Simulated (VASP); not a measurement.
A run of VASP 6.6.1 is set up as follows.

Contents of INCAR:

```
SYSTEM = Si
PREC = Accurate ; ENCUT = 520
EDIFF = 1E-6 ; ISMEAR = -1
SIGMA = 0.02 ; LREAL = Auto
LASPH = .True. ; NELM = 80
ALGO = Normal ; ISIF = 2
LWAVE = .False. ; LCHARG = .False.
GGA = PS ; IBRION = 2
NSW = 80 ; EDIFFG = -0.03
```

Contents of KPOINTS:

```
regular mesh
0
Gamma
  2 2 2
  0 0 0
```

The input POSCAR:

```
Si
1.0
    0.0000000000      5.4300000000      5.4300000000
    5.4300000000      0.0000000000      5.4300000000
    5.4300000000      5.4300000000      0.0000000000
Si
17
Direct
    0.0000000000      0.0000000000      0.0000000000
    0.1250000000      0.1250000000      0.1250000000
    0.0000000000      0.0000000000      0.5000000000
    0.1250000000      0.1250000000      0.6250000000
    0.0000000000      0.5000000000      0.0000000000
    0.1250000000      0.6250000000      0.1250000000
    0.0000000000      0.5000000000      0.5000000000
    0.1250000000      0.6250000000      0.6250000000
    0.5000000000      0.0000000000      0.0000000000
    0.6250000000      0.1250000000      0.1250000000
    0.5000000000      0.0000000000      0.5000000000
    0.6250000000      0.1250000000      0.6250000000
    0.5000000000      0.5000000000      0.0000000000
    0.6250000000      0.6250000000      0.1250000000
    0.5000000000      0.5000000000      0.5000000000
    0.6250000000      0.6250000000      0.6250000000
    0.3865484500      0.3599293400      0.3753662300
```

Potentials or basis: VASP PAW PBE potentials, release 64 (Si).

Command:

```console
$ cat potpaw_PBE.64/Si/POTCAR > POTCAR
$ mpirun -np 1 vasp_std > vasp.out
```

Task: Predict the band gap on the k mesh.

Result: Zero (bands 34 and 35 overlap by 0.25 eV).

Task: What does it give for the energy gained by relaxing?

Result: 10.0 meV/atom.

The path:
| step | energy change (eV) | largest force (eV/Å) | pressure (GPa) |
| --- | --- | --- | --- |
| 1 | 0.0000 | 1.6009 | 4.04 |
| 2 | -0.1577 | 0.3450 | 3.50 |
| 3 | -0.1577 | 0.3465 | 3.50 |
| 4 | -0.1673 | 0.1262 | 3.47 |
| 5 | -0.1673 | 0.1278 | 3.46 |
| 6 | -0.1691 | 0.0773 | 3.48 |
| 7 | -0.1696 | 0.0387 | 3.49 |
| 8 | -0.1699 | 0.0291 | 3.49 |

Caveat: the k points lie up to 0.50 Å⁻¹ apart; the PAW data sets were made with another functional, which shifts forces and pressure a little.

The PBEsol relaxation behind this (17 atoms in its input) took 15 min of wall time on one MPI rank of Intel Xeon 8481C. The host was shared with other jobs, which can slow a run.
